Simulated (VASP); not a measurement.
# C19O2 in VASP: further runs

C19O2 is run at these levels: PBEsol; tasks: single point.

Everything below comes from runs of VASP 6.6.1. Logs are shortened: lines on timing, memory, paths and dates and some standing lists are left out, and cuts for length are marked.

### 1 The cell of the first run

The cell holds a slab with vacuum, 21 atoms: a = 7.398 Å, b = 7.398 Å, c = 13.000 Å, α = 90.00°, β = 90.00°, γ = 120.00°.

### 2 Single point, PBEsol

The input, INCAR:

```
  PREC = Accurate
  ENCUT = 1000
  EDIFF = 1E-6
  ISMEAR = 0
  SIGMA = 0.02
  LREAL = Auto
  LASPH = T
  NELM = 120
  ALGO = Normal
  ISIF = 2
  LWAVE = F
  LCHARG = F
  GGA = PS
  NBANDS = 60
  GGA_COMPAT = F
  NELMDL = -8
```

The input, KPOINTS:

```
regular mesh
0
Gamma
  2 2 1
```

The input, POSCAR:

```
C19O2
1.0
    7.3980000000      0.0000000000      0.0000000000
   -3.6990000000      6.4068560000      0.0000000000
    0.0000000000      0.0000000000     13.0000000000
C O
19 2
Direct
    0.0000362655     -0.0163492047      0.0624004615
    0.2241418323      0.0950836104      0.0623495385
    0.0000327670      0.3170274156      0.0624170769
    0.2241421846      0.4284279216      0.0623313846
    0.0000349013      0.6503539333      0.0624060769
    0.2241282017      0.7617670820      0.0623364615
    0.3333379048     -0.0163390593      0.0622720769
    0.5573849915      0.0950581689      0.0621739231
    0.3333365929      0.3169894875      0.0623188462
    0.5574003031      0.4283937395      0.0623198462
    0.3333265091      0.6503283358      0.0622860769
    0.5574031606      0.7617219741      0.0622161538
    0.6665796144     -0.0163760509      0.0621432308
    0.8907165085      0.0950391268      0.0623553077
    0.6665994760      0.3169618609      0.0622958462
    0.8907272210      0.4284079430      0.0624065385
    0.6666222317      0.6502955584      0.0623213846
    0.8907345664      0.7617113605      0.0623756923
    0.9014515820      0.1597231154      0.3303008462
    0.7212217520      0.0931358532      0.3284761538
    1.0816562813      0.2263125627      0.3325744615
```

Potentials or basis: VASP PAW PBE potentials, release 64 (C_h, O_h).

The run is started by

```console
$ cat potpaw_PBE.64/C_h/POTCAR potpaw_PBE.64/O_h/POTCAR > POTCAR
$ mpirun -np 1 vasp_std > vasp.out
```

OUTCAR:

```text
PREC = Accurate
   ENCUT = 1000
   EDIFF = 1E-6
   ISMEAR = 0
   LREAL = Auto
   LASPH = T
   NELM = 120
   ISIF = 2
   GGA = PS
   NELMDL = -8

 ion  position               nearest neighbor table
   1  0.000  0.984  0.062-  14 1.41  18 1.42   2 1.44
   2  0.224  0.095  0.062-   7 1.41   9 1.42   1 1.44
   3  0.000  0.317  0.062-  16 1.41  14 1.42   4 1.44
   4  0.224  0.428  0.062-   9 1.41  11 1.42   3 1.44
   5  0.000  0.650  0.062-  18 1.41  16 1.42   6 1.44
   6  0.224  0.762  0.062-  11 1.41   7 1.42   5 1.44
[... 10 lines left out ...]
  17  0.667  0.650  0.062-  12 1.41  10 1.42  18 1.44
  18  0.891  0.762  0.062-   5 1.41   1 1.42  17 1.44
  19  0.901  0.160  0.330-  21 1.17  20 1.17
  20  0.721  0.093  0.328-  19 1.17
  21  0.082  0.226  0.333-  19 1.17

  LATTYP: Found a hexagonal cell.
 ALAT       =     7.3980000000
 C/A-ratio  =     1.7572316842

  Lattice vectors:

 A1 = (   7.3980000000,   0.0000000000,   0.0000000000)
 A2 = (  -3.6990000000,   6.4068560000,   0.0000000000)
 A3 = (   0.0000000000,   0.0000000000,  13.0000000000)

Analysis of symmetry for initial positions (statically):
=====================================================================
 Subroutine PRICEL returns:
 Original cell was already a primitive cell.

 Routine SETGRP: Setting up the symmetry group for a
 hexagonal supercell.

 Subroutine GETGRP returns: Found  1 space group operations
 (whereof  1 operations were pure point group operations)
 out of a pool of 24 trial point group operations.

The static configuration has the point symmetry C_1 .

Analysis of symmetry for dynamics (positions and initial velocities):
=====================================================================
 Subroutine PRICEL returns:
 Original cell was already a primitive cell.

 Routine SETGRP: Setting up the symmetry group for a
 hexagonal supercell.

 Subroutine GETGRP returns: Found  1 space group operations
 (whereof  1 operations were pure point group operations)
 out of a pool of 24 trial point group operations.

The dynamic configuration has the point symmetry C_1 .

 Subroutine INISYM returns: Found  1 space group operations
 (whereof  1 operations are pure point group operations),
 and found     1 'primitive' translations

----------------------------------------------------------------------------------------

                                     Primitive cell

  volume of cell :     616.1730

  direct lattice vectors                    reciprocal lattice vectors
     7.398000000  0.000000000  0.000000000     0.135171668  0.078041398  0.000000000
    -3.699000000  6.406856000  0.000000000     0.000000000  0.156082796  0.000000000
     0.000000000  0.000000000 13.000000000     0.000000000  0.000000000  0.076923077

  length of vectors
     7.398000000  7.398000054 13.000000000     0.156082797  0.156082796  0.076923077

  position of ions in fractional coordinates (direct lattice)
     0.000036266  0.983650795  0.062400461
     0.224141832  0.095083610  0.062349539
     0.000032767  0.317027416  0.062417077
     0.224142185  0.428427922  0.062331385
     0.000034901  0.650353933  0.062406077
     0.224128202  0.761767082  0.062336462
[... 13 lines left out ...]
     0.721221752  0.093135853  0.328476154
     0.081656281  0.226312563  0.332574462

  ion indices of the primitive-cell ions
   primitive index   ion index
                 1           1
                 2           2
                 3           3
                 4           4
                 5           5
                 6           6
[... 13 lines left out ...]
                20          20
                21          21

----------------------------------------------------------------------------------------

 KPOINTS: regular mesh

Automatic generation of k-mesh.
 Grid dimensions read from file:
 generate k-points for:    2    2    1

 Generating k-lattice:

  Cartesian coordinates                     Fractional coordinates (reciprocal lattice)
     0.067585834  0.039020699  0.000000000     0.500000000 -0.000000000  0.000000000
     0.000000000  0.078041398  0.000000000     0.000000000  0.500000000  0.000000000
     0.000000000  0.000000000  0.076923077     0.000000000  0.000000000  1.000000000

  Length of vectors
     0.078041399  0.078041398  0.076923077

  Shift w.r.t. Gamma in fractional coordinates (k-lattice)
     0.000000000  0.000000000  0.000000000

 Subroutine IBZKPT returns following result:
 ===========================================

 Found      4 irreducible k-points:

 Following reciprocal coordinates:
            Coordinates               Weight
  0.000000  0.000000  0.000000      1.000000
  0.500000  0.000000  0.000000      1.000000
  0.000000  0.500000  0.000000      1.000000
  0.500000  0.500000  0.000000      1.000000
   k-points           NKPTS =      4   k-points in BZ     NKDIM =      4   number of bands    NBANDS=     60
   number of dos      NEDOS =    301   number of ions     NIONS =     21
   total plane-waves  NPLWV = 896000
   dimension x,y,z NGX =    80 NGY =   80 NGZ =  140
   dimension x,y,z NGXF=   160 NGYF=  160 NGZF=  280
   ions per type =              19   2
   NGX,Y,Z   is equivalent  to a cutoff of  17.98, 17.98, 17.90 a.u.
   NGXF,Y,Z  is equivalent  to a cutoff of  35.95, 35.95, 35.81 a.u.
 SYSTEM =  unknown system
   PREC   = accura    normal or accurate (medium, high low for compatibility)
   ISTART =      0    job   : 0-new  1-cont  2-samecut
   ICHARG =      2    charge: 1-file 2-atom 10-const
   ISPIN  =      1    spin polarized calculation?
   LNONCOLLINEAR =      F non collinear calculations
   LSORBIT =      F    spin-orbit coupling
   LASPH  =      T    aspherical Exc in radial PAW
   ENCUT  = 1000.0 eV  73.50 Ry    8.57 a.u.  19.08 19.08 33.52*2*pi/ulx,y,z
   NELM   =    120;   NELMIN=  2; NELMDL= -8     # of ELM steps
   EDIFF  = 0.1E-05   stopping-criterion for ELM
   LREAL  =      T    real-space projection
   EDIFFG = 0.1E-04   stopping-criterion for IOM
   NSW    =      0    number of steps for IOM
   IBRION =     -1    ionic relax: 0-MD 1-quasi-New 2-CG
   NFREE  =      0    steps in history (QN), initial steepest desc. (CG)
   ISIF   =      2    stress and relaxation
   ISYM   =      2    0-nonsym 1-usesym 2-fastsym
   POTIM  = 0.5000    time-step for ionic-motion
   TEBEG  =    0.0;   TEEND  =   0.0 temperature during run
   PSTRESS=    0.0 pullay stress
   NELECT =      88.0000    total number of electrons
   NUPDOWN=      -1.0000    fix difference up-down
   EMIN   =  10.00;   EMAX   =-10.00  energy-range for DOS
   EFERMI =   0.00;   METHOD = LEGACY
   ISMEAR =     0;   SIGMA  =   0.02  broadening in eV -4-tet -1-fermi 0-gaus
   EFERMI_NEDOS =   21; number of points for ismear=-14 and -15
   IALGO  =     38    algorithm
   IMIX   =      4    mixing-type and parameters
     AMIX     =   0.40;   BMIX     =  1.00
     AMIX_MAG =   1.60;   BMIX_MAG =  1.00
  volume/ion in A,a.u.               =      29.34       198.01
  Fermi-wavevector in a.u.,A,eV,Ry     =   0.855726  1.617088  9.963102  0.732267
  Thomas-Fermi vector in A             =   1.972520
   LORBIT       =      0    0 simple, 1 ext, 2 COOP (PROOUT), +10 PAW based schemes
   GGA     = PS    functional components
   LHFCALC =     F    Hartree Fock is set to
   AEXX    =    0.0000 exact exchange contribution
   IVDW    =     0    specifies the selected vdW correction
   LEPSILON=     F    determine dielectric tensor
   LRPA    =     F    only Hartree local field effects (RPA)
 non-spin polarized calculation
 Gauss-broadening in eV      SIGMA  =   0.02
  energy-cutoff  :     1000.00
  volume of cell :      616.17
 maximum number of plane-waves:     44250
 NGX is ok and might be reduce to    80
   NGX = 39   NGY = 39   NGZ = 67

 number of electron      88.0000000 magnetization

 Free energy of the ion-electron system (eV)
  ---------------------------------------------------
  ext. energy  EPLUGINS =         0.00000000
  ---------------------------------------------------
  free energy    TOTEN  =      -197.36378965 eV

  energy without entropy =     -197.36378965  energy(sigma->0) =     -197.36378965

 E-fermi :  -1.4387     XC(G=0):  -4.0378

 val. band max:       -1.5174907757   @ k =   0.0000   0.0000   0.0000
 cond. band min:      -1.3604186228   @ k =   0.0000   0.0000   0.0000
 fundamental gap:      0.1570721529
 Fermi energy:        -1.4386762926

 k-point     1 :       0.0000    0.0000    0.0000
  band No.  band energies     occupation
      1     -26.0847      2.00000
      2     -25.0840      2.00000
      3     -20.9231      2.00000
      4     -18.3453      2.00000
      5     -18.3446      2.00000
      6     -18.3353      2.00000
[... 48 lines left out ...]
     55       3.4597      0.00000
     56       3.5240      0.00000

 k-point     2 :       0.5000    0.0000    0.0000
  band No.  band energies     occupation
      1     -26.0847      2.00000
      2     -25.0841      2.00000
      3     -20.2738      2.00000
      4     -20.2607      2.00000
      5     -18.9783      2.00000
      6     -18.9776      2.00000
[... 48 lines left out ...]
     55       3.8330      0.00000
     56       4.1568      0.00000

 k-point     3 :       0.0000    0.5000    0.0000
  band No.  band energies     occupation
      1     -26.0847      2.00000
      2     -25.0840      2.00000
      3     -20.2695      2.00000
      4     -20.2676      2.00000
      5     -18.9748      2.00000
      6     -18.9740      2.00000
[... 48 lines left out ...]
     55       3.7280      0.00000
     56       4.2058      0.00000

 k-point     4 :       0.5000    0.5000    0.0000
  band No.  band energies     occupation
      1     -26.0847      2.00000
      2     -25.0840      2.00000
      3     -20.2716      2.00000
      4     -20.2669      2.00000
      5     -18.9729      2.00000
      6     -18.9720      2.00000
[... 48 lines left out ...]
     55       3.7601      0.00000
     56       4.1978      0.00000
 [bands above 56 left out]

------------------------ aborting loop because EDIFF is reached ----------------------------------------

  FORCE on cell =-STRESS in cart. coord.  units (eV):
  Direction    XX          YY          ZZ          XY          YZ          ZX
  --------------------------------------------------------------------------------------
  -------------------------------------------------------------------------------------
  Total       -1.8126633     -3.4911190     -0.1014316      4.7460828      0.0177576      0.0264765
  in kB       -4.7133001     -9.0776325     -0.2637431     12.3407983      0.0461735      0.0688444
  external PRESSURE =      -4.6848919 kB  Pullay stress =       0.0000000 kB

 VOLUME and BASIS-vectors are now :
 -----------------------------------------------------------------------------
  energy-cutoff  :     1000.00
  volume of cell :      616.17
      direct lattice vectors                 reciprocal lattice vectors
     7.398000000  0.000000000  0.000000000     0.135171668  0.078041398  0.000000000
    -3.699000000  6.406856000  0.000000000     0.000000000  0.156082796  0.000000000
     0.000000000  0.000000000 13.000000000     0.000000000  0.000000000  0.076923077

 POSITION                                       TOTAL-FORCE (eV/Angst)
 -----------------------------------------------------------------------------------
     -3.63826      6.30211      0.81121         0.001450     -0.000969      0.000922
      1.30649      0.60919      0.81054        -0.001597     -0.000077     -0.000584
     -1.17244      2.03115      0.81142         0.001126     -0.000228      0.000102
      0.07345      2.74488      0.81031        -0.001679      0.000436      0.001489
     -2.40540      4.16672      0.81128         0.000914     -0.000308     -0.001316
     -1.15968      4.88053      0.81037        -0.002001      0.000075     -0.001240
[... 13 lines left out ...]
      4.99109      0.59671      4.27019        -0.072326     -0.026320     -0.003962
     -0.23304      1.44995      4.32347         0.078183      0.029132      0.000947
 -----------------------------------------------------------------------------------
    total drift:                               -0.000151      0.000488     -0.000801

  FREE ENERGIE OF THE ION-ELECTRON SYSTEM (eV)
  ---------------------------------------------------
  free  energy   TOTEN  =      -197.3637896529 eV

  energy  without entropy=     -197.3637896512  energy(sigma->0) =     -197.36378965
```

It took 13 min on 1 thread of Intel Xeon Platinum 8375C at 2.90GHz (Ice Lake), shared host; peak memory 1.6 GiB.

What came out:

| Quantity | Value |
| --- | --- |
| Free energy | -197.3638 eV |
| Largest force | 0.083 eV/Å |
| Band gap on the k mesh | 0.16 eV |

Forces on the atoms (eV/Å):
```
C    0.001 -0.001  0.001
C   -0.002  0.000 -0.001
C    0.001  0.000  0.000
C   -0.002  0.000  0.001
C    0.001  0.000 -0.001
C   -0.002  0.000 -0.001
C    0.001 -0.001  0.001
C   -0.003  0.000 -0.002
C    0.001 -0.001 -0.001
C   -0.002  0.000  0.001
C    0.001 -0.001 -0.001
C   -0.002  0.000  0.001
C    0.001 -0.001  0.002
C   -0.001  0.001  0.000
C    0.000  0.000  0.000
C   -0.002  0.000  0.001
C    0.001 -0.001 -0.002
C   -0.002  0.000  0.000
C    0.001  0.002  0.003
O   -0.072 -0.026 -0.004
O    0.078  0.029  0.001
```

Caveat: the k points lie up to 0.49 Å⁻¹ apart; there is no dipole correction, which matters where the two faces differ; the PAW data sets were made with another functional, which shifts forces and pressure a little.

### 3 Single point, PBEsol

The input, INCAR:

```
SYSTEM = C19O2
PREC = Accurate
ENCUT = 1000
EDIFF = 1E-6
ISMEAR = 0
SIGMA = 0.02
LREAL = Auto
LASPH = .TRUE.
NELM = 120
ALGO = Normal
ISIF = 2
LWAVE = .FALSE.
LCHARG = .TRUE.
GGA = PS
LELF = .TRUE.
LVHAR = .TRUE.
NBANDS = 60
GGA_COMPAT = .FALSE.
NELMDL = -8
```

The input, KPOINTS:

```
Automatic mesh
0
G
  2 2 1
  0 0 0
```

The input, POSCAR:

```
C19O2
1.0
    7.3980000000      0.0000000000      0.0000000000
   -3.6990000000      6.4068560000      0.0000000000
    0.0000000000      0.0000000000     13.0000000000
C O
19 2
Direct
    0.0020440790     -0.0123592601      0.0619379231
    0.2261005911      0.0990232963      0.0619770000
    0.0020592193      0.3209767786      0.0617974615
    0.2260937872      0.4323465363      0.0619450769
    0.0020369113      0.6543117248      0.0619712308
    0.2261033103      0.7656905353      0.0619780000
    0.3352957959     -0.0123840773      0.0620215385
    0.5594068688      0.0990078441      0.0620888462
    0.3353102338      0.3209505567      0.0620256923
    0.5594028176      0.4323519992      0.0621103846
    0.3353133377      0.6542703629      0.0620098462
    0.5594035575      0.7656476125      0.0620912308
    0.6687300192     -0.0123701859      0.0620528462
    0.8928554629      0.0990526399      0.0618601538
    0.6687266922      0.3210059661      0.0620870769
    0.8928423284      0.4323802502      0.0619125385
    0.6687070032      0.6543093836      0.0620685385
    0.8928094434      0.7657086409      0.0620106923
    0.6670058694      0.1359044124      0.3322350769
    0.4863154344      0.0606684464      0.3404130000
    0.8477853766      0.2111806477      0.3244833077
```

Potentials or basis: VASP PAW PBE potentials, release 64 (C_h, O_h).

The run is started by

```console
$ cat potpaw_PBE.64/C_h/POTCAR potpaw_PBE.64/O_h/POTCAR > POTCAR
$ mpirun -np 1 vasp_std > vasp.out
```

Wall time 25 min (1 thread of Intel Xeon Platinum 8175M at 2.50GHz (Skylake/Cascade Lake), shared host); peak memory 1.6 GiB.

The run converged. Its results:

```
Free energy            : -197.3628 eV
Largest force          : 0.086 eV/Å
Band gap on the k mesh : 0.16 eV
```

Forces on the atoms (eV/Å):
```
C    0.001  0.001 -0.001
C   -0.001 -0.001  0.000
C    0.001  0.002  0.002
C    0.000 -0.001 -0.003
C    0.001  0.002  0.000
C   -0.001 -0.002  0.000
C    0.001  0.001 -0.002
C   -0.001 -0.001  0.003
C    0.002  0.002  0.000
C    0.000 -0.001 -0.001
C    0.001  0.002  0.002
C   -0.001 -0.001 -0.002
C    0.002  0.001  0.000
C    0.000 -0.001 -0.001
C    0.001  0.002 -0.001
C    0.000 -0.002  0.000
C    0.002  0.002  0.001
C   -0.001 -0.001  0.000
C   -0.003 -0.001  0.004
O   -0.077 -0.037  0.007
O    0.073  0.035 -0.010
```

Levels at points of the mesh, in eV from the valence-band top:
| k point | band 40 | band 41 | band 42 | band 43 | band 44 | band 45 | band 46 | band 47 | band 48 | band 49 |
| --- | --- | --- | --- | --- | --- | --- | --- | --- | --- | --- |
| (0.00, 0.00, 0.00) | -4.41 | -3.11 | -2.75 | 0.00 | 0.00 | 0.16 | 0.16 | 3.05 | 4.05 | 4.08 |
| (0.50, 0.00, 0.00) | -2.60 | -2.59 | -2.56 | -2.56 | -2.36 | 1.86 | 2.54 | 2.55 | 2.61 | 2.61 |
| (0.00, 0.50, 0.00) | -2.63 | -2.62 | -2.55 | -2.54 | -2.27 | 1.71 | 2.50 | 2.51 | 2.68 | 2.68 |
| (0.50, 0.50, 0.00) | -2.62 | -2.61 | -2.57 | -2.56 | -2.22 | 1.62 | 2.54 | 2.55 | 2.66 | 2.66 |

Caveat: the k points lie up to 0.49 Å⁻¹ apart; there is no dipole correction, which matters where the two faces differ; the PAW data sets were made with another functional, which shifts forces and pressure a little.
